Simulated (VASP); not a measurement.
# ScAl3 (Pmmm) in VASP: further runs, part 2 of 2

VASP 6.6.1. The steps go on from the part before.

## 3. Single point, PBE (strain +0.0100 x Voigt [1, -1, 0, 0, 0, 0])

INCAR

```
SYSTEM = ScAl3
PREC = Accurate
ENCUT = 520
EDIFF = 1E-6
ISMEAR = 0
SIGMA = 0.15
LREAL = .FALSE.
LASPH = .TRUE.
NELM = 80
ALGO = Fast
ISIF = 2
LWAVE = .FALSE.
LCHARG = .FALSE.
GGA = PE
NBANDS = 18
```

KPOINTS

```
Automatic mesh
0
G
  12 12 12
  0 0 0
```

POSCAR

```
ScAl3
1.0
    4.1463839028      0.0000000000      0.0000000000
    0.0000000000      4.0642772908      0.0000000000
    0.0000000000      0.0000000000      4.1053305968
Sc Al
1 3
Direct
    0.0000000000      0.0000000000      0.0000000000
    0.5000000000      0.0000000000      0.5000000000
    0.0000000000      0.5000000000      0.5000000000
    0.5000000000      0.5000000000      0.0000000000
```

Potentials or basis: VASP PAW PBE potentials, release 64 (Sc_sv, Al).

Run with:

```
cat potpaw_PBE.64/Sc_sv/POTCAR potpaw_PBE.64/Al/POTCAR > POTCAR
mpirun -np 1 vasp_std > vasp.out
```

OUTCAR:

```text
SYSTEM = ScAl3
   PREC = Accurate
   ENCUT = 520
   EDIFF = 1E-6
   ISMEAR = 0
   LREAL = .FALSE.
   LASPH = .TRUE.
   NELM = 80
   ISIF = 2
   GGA = PE

 ion  position               nearest neighbor table
   1  0.000  0.000  0.000-   3 2.89   3 2.89   3 2.89   3 2.89   4 2.90   4 2.90   4 2.90   4 2.90
                             2 2.92   2 2.92   2 2.92   2 2.92
   2  0.500  0.000  0.500-   4 2.89   4 2.89   4 2.89   4 2.89   3 2.90   3 2.90   3 2.90   3 2.90
                             1 2.92   1 2.92   1 2.92   1 2.92
   3  0.000  0.500  0.500-   1 2.89   1 2.89   1 2.89   1 2.89   2 2.90   2 2.90   2 2.90   2 2.90
                             4 2.92   4 2.92   4 2.92   4 2.92
   4  0.500  0.500  0.000-   2 2.89   2 2.89   2 2.89   2 2.89   1 2.90   1 2.90   1 2.90   1 2.90
                             3 2.92   3 2.92   3 2.92   3 2.92

  LATTYP: Found a simple orthorhombic cell.
 ALAT       =     4.0642772908
 B/A-ratio  =     1.0101010101
 C/A-ratio  =     1.0202020202

  Lattice vectors:

 A1 = (   0.0000000000,   4.0642772908,   0.0000000000)
 A2 = (   0.0000000000,   0.0000000000,   4.1053305968)
 A3 = (   4.1463839028,   0.0000000000,   0.0000000000)

Analysis of symmetry for initial positions (statically):
=====================================================================
 Subroutine PRICEL returns:
 Original cell was already a primitive cell.

[... 176 lines left out ...]

 val. band max:        7.1703209563   @ k =   0.4167   0.0000   0.2500
 cond. band min:       7.1773904846   @ k =   0.0000   0.2500   0.0833
 fundamental gap:      0.0070695283
 Fermi energy:         7.1756292729

 k-point     1 :       0.0000    0.0000    0.0000
  band No.  band energies     occupation
      1     -41.8565      2.00000
      2     -20.5620      2.00000
      3     -20.5552      2.00000
      4     -20.5483      2.00000
      5      -2.8054      2.00000
      6       4.4621      2.00000
[... 481 lines left out ...]
      5      -1.9927      2.00000
      6       2.3257      2.00000
[... 10 lines left out ...]
     17      11.7316      0.00000
     18      12.6599      0.00000

 [... further k-points ...]
[... 5 lines left out ...]
  --------------------------------------------------------------------------------------
  -------------------------------------------------------------------------------------
  Total       -0.5848308      0.6289555      0.0349166      0.0000000      0.0000000      0.0000000
  in kB      -13.5437786     14.5656391      0.8086150      0.0000000      0.0000000      0.0000000
  external PRESSURE =       0.6101585 kB  Pullay stress =       0.0000000 kB

 VOLUME and BASIS-vectors are now :
 -----------------------------------------------------------------------------
  energy-cutoff  :      520.00
  volume of cell :       69.18
      direct lattice vectors                 reciprocal lattice vectors
     4.146383903  0.000000000  0.000000000     0.241174002  0.000000000  0.000000000
     0.000000000  4.064277291  0.000000000     0.000000000  0.246046204  0.000000000
     0.000000000  0.000000000  4.105330597     0.000000000  0.000000000  0.243585742

 POSITION                                       TOTAL-FORCE (eV/Angst)
 -----------------------------------------------------------------------------------
      0.00000      0.00000      0.00000         0.000000      0.000000      0.000000
      2.07319      0.00000      2.05267         0.000000      0.000000      0.000000
      0.00000      2.03214      2.05267         0.000000      0.000000      0.000000
      2.07319      2.03214      0.00000         0.000000      0.000000      0.000000
 -----------------------------------------------------------------------------------
    total drift:                               -0.000000      0.000000      0.000000

  FREE ENERGIE OF THE ION-ELECTRON SYSTEM (eV)
  ---------------------------------------------------
  free  energy   TOTEN  =       -19.3007975329 eV

  energy  without entropy=      -19.2857075587  energy(sigma->0) =      -19.29325255
```

Run time: 4.8 min. Hardware: 1 thread of Intel Xeon Platinum 8259CL at 2.50GHz (Skylake/Cascade Lake), shared host; peak memory 0.48 GiB.

Results:

- Free energy: -19.3008 eV
- Pressure: 0.1 GPa
- Band gap on the k mesh: zero (bands 10 and 11 overlap by 3.78 eV)

Stress tensor (GPa, compression positive):
```
-1.35  0.00  0.00
 0.00  1.46  0.00
 0.00  0.00  0.08
```

Caveat: the cell differs from its parent crystal (strain +0.0100 x Voigt [1, -1, 0, 0, 0, 0]).

## 4. Single point, PBE (strain +0.0150 x Voigt [1, -1, 0, 0, 0, 0])

INCAR

```
SYSTEM = ScAl3
  PREC = Accurate
  ENCUT = 520
  EDIFF = 1E-6
  ISMEAR = 0
  SIGMA = 0.15
  LREAL = .False.
  LASPH = .True.
  NELM = 80
  ALGO = Fast
  ISIF = 2
  LWAVE = .False.
  LCHARG = .True.
  GGA = PE
  LELF = .True.
  LVHAR = .True.
  NBANDS = 18
```

KPOINTS

```
regular mesh
0
Gamma
  12 12 12
  0 0 0
```

Changes to POSCAR since step 3:

```diff
@@ -2,4 +2,4 @@
 1.0
-    4.1463839028      0.0000000000      0.0000000000
-    0.0000000000      4.0642772908      0.0000000000
+    4.1669105558      0.0000000000      0.0000000000
+    0.0000000000      4.0437506378      0.0000000000
     0.0000000000      0.0000000000      4.1053305968
```

Run with:

```
cat potpaw_PBE.64/Sc_sv/POTCAR potpaw_PBE.64/Al/POTCAR > POTCAR
mpirun -np 1 vasp_std > vasp.out
```

It took 5.2 min on 1 thread of Intel Xeon Platinum 8259CL at 2.50GHz (Skylake/Cascade Lake), shared host; peak memory 0.49 GiB.

The run converged. Its results:

| Item | Value |
| --- | --- |
| Free energy | -19.2932 eV |
| Pressure | 0.1 GPa |
| Band gap on the k mesh | zero (bands 10 and 11 overlap by 3.73 eV) |

Stress tensor (GPa, compression positive):
```
-2.03  0.00  0.00
 0.00  2.18  0.00
 0.00  0.00  0.14
```

Levels at points of the mesh, in eV from the Fermi level:
| k point | band 7 | band 8 | band 9 | band 10 | band 11 | band 12 | band 13 | band 14 |
| --- | --- | --- | --- | --- | --- | --- | --- | --- |
| (0.00, 0.00, 0.00) | -2.49 | -2.02 | -1.82 | -1.61 | 1.24 | 1.25 | 1.29 | 1.33 |
| (0.50, 0.00, 0.00) | -1.74 | -1.57 | -1.42 | 0.84 | 0.95 | 1.14 | 1.41 | 1.63 |
| (0.00, 0.50, 0.00) | -1.84 | -1.69 | -1.51 | 0.67 | 0.81 | 0.99 | 1.35 | 1.60 |
| (0.50, 0.50, 0.00) | -5.59 | -4.34 | -0.58 | -0.50 | 1.19 | 1.35 | 2.01 | 2.51 |
| (0.00, 0.00, 0.50) | -1.87 | -1.55 | -1.46 | 0.67 | 0.79 | 1.16 | 1.46 | 1.62 |
| (0.50, 0.00, 0.50) | -5.68 | -4.34 | -0.46 | -0.42 | 1.33 | 1.53 | 1.97 | 2.39 |
| (0.00, 0.50, 0.50) | -5.54 | -4.34 | -0.66 | -0.61 | 1.06 | 1.17 | 2.10 | 2.56 |
| (0.50, 0.50, 0.50) | -4.78 | -4.44 | -3.02 | -2.96 | -2.89 | 0.91 | 2.50 | 2.65 |

Caveat: the cell differs from its parent crystal (strain +0.0150 x Voigt [1, -1, 0, 0, 0, 0]).

## 5. Single point, PBE (strain +0.0050 x Voigt [1, -1, 0, 0, 0, 0])

INCAR

```
SYSTEM = ScAl3
ALGO = Fast
EDIFF = 1E-7
ENCUT = 520
GGA = PE
ISIF = 2
ISMEAR = 0
LASPH = .TRUE.
LCHARG = .TRUE.
LELF = .TRUE.
LREAL = .FALSE.
LVHAR = .TRUE.
LWAVE = .FALSE.
NBANDS = 18
NELM = 80
PREC = Accurate
SIGMA = 0.15
```

KPOINTS

```
k-points
0
G
  12 12 12
  0 0 0
```

Changes to POSCAR since step 4:

```diff
@@ -2,4 +2,4 @@
 1.0
-    4.1669105558      0.0000000000      0.0000000000
-    0.0000000000      4.0437506378      0.0000000000
+    4.1258572498      0.0000000000      0.0000000000
+    0.0000000000      4.0848039438      0.0000000000
     0.0000000000      0.0000000000      4.1053305968
```

Run with:

```
cat potpaw_PBE.64/Sc_sv/POTCAR potpaw_PBE.64/Al/POTCAR > POTCAR
mpirun -np 1 vasp_std > vasp.out
```

It took 7.8 min on 1 thread of Intel Xeon Platinum 8259CL at 2.50GHz (Skylake/Cascade Lake), shared host; peak memory 0.49 GiB.

The run converged. Its results:

```
Free energy            : -19.3054 eV
Pressure               : 0.1 GPa
Band gap on the k mesh : zero (bands 10 and 11 overlap by 3.83 eV)
```

Stress tensor (GPa, compression positive):
```
-0.63  0.00  0.00
 0.00  0.78  0.00
 0.00  0.00  0.08
```

Levels at points of the mesh, in eV from the Fermi level:
| k point | band 8 | band 9 | band 10 | band 11 | band 12 | band 13 |
| --- | --- | --- | --- | --- | --- | --- |
| (0.00, 0.00, 0.00) | -1.89 | -1.83 | -1.76 | 1.25 | 1.26 | 1.28 |
| (0.50, 0.00, 0.00) | -1.67 | -1.45 | 0.80 | 0.96 | 1.02 | 1.35 |
| (0.00, 0.50, 0.00) | -1.71 | -1.48 | 0.74 | 0.91 | 0.97 | 1.34 |
| (0.50, 0.50, 0.00) | -4.35 | -0.56 | -0.53 | 1.18 | 1.34 | 2.04 |
| (0.00, 0.00, 0.50) | -1.66 | -1.46 | 0.76 | 0.91 | 1.03 | 1.36 |
| (0.50, 0.00, 0.50) | -4.35 | -0.52 | -0.50 | 1.23 | 1.40 | 2.02 |
| (0.00, 0.50, 0.50) | -4.35 | -0.58 | -0.57 | 1.14 | 1.28 | 2.06 |
| (0.50, 0.50, 0.50) | -4.44 | -2.98 | -2.96 | -2.94 | 0.91 | 2.54 |

Caveat: the cell differs from its parent crystal (strain +0.0050 x Voigt [1, -1, 0, 0, 0, 0]).

## 6. Summary

| cell | further INCAR settings | gap on the mesh (eV) | pressure (GPa) |
| --- | --- | --- | --- |
| a = 4.023, b = 4.187, c = 4.105 Å, 4 atoms | ALGO = Fast; EDIFF = 1e-07; NBANDS = 18 | none | 0.2 |
| a = 4.146, b = 4.064, c = 4.105 Å, 4 atoms | ALGO = Fast; EDIFF = 1e-06; NBANDS = 18 | none | 0.1 |
| a = 4.167, b = 4.044, c = 4.105 Å, 4 atoms | ALGO = Fast; EDIFF = 1e-06; NBANDS = 18 | none | 0.1 |
| a = 4.126, b = 4.085, c = 4.105 Å, 4 atoms | ALGO = Fast; EDIFF = 1e-07; NBANDS = 18 | none | 0.1 |

Alike in all rows: task single point; level PBE; potentials or basis VASP PAW PBE potentials, release 64 (Sc_sv, Al); no spin polarisation; k mesh 12 × 12 × 12; cutoff (eV) 520; smearing gaussian 0.15 eV.

Caveats: the stress differs along the axes, from -3 to 3 GPa (at least some runs).

Total energies depend on the potentials used, so only differences within one code and one set of settings carry meaning.
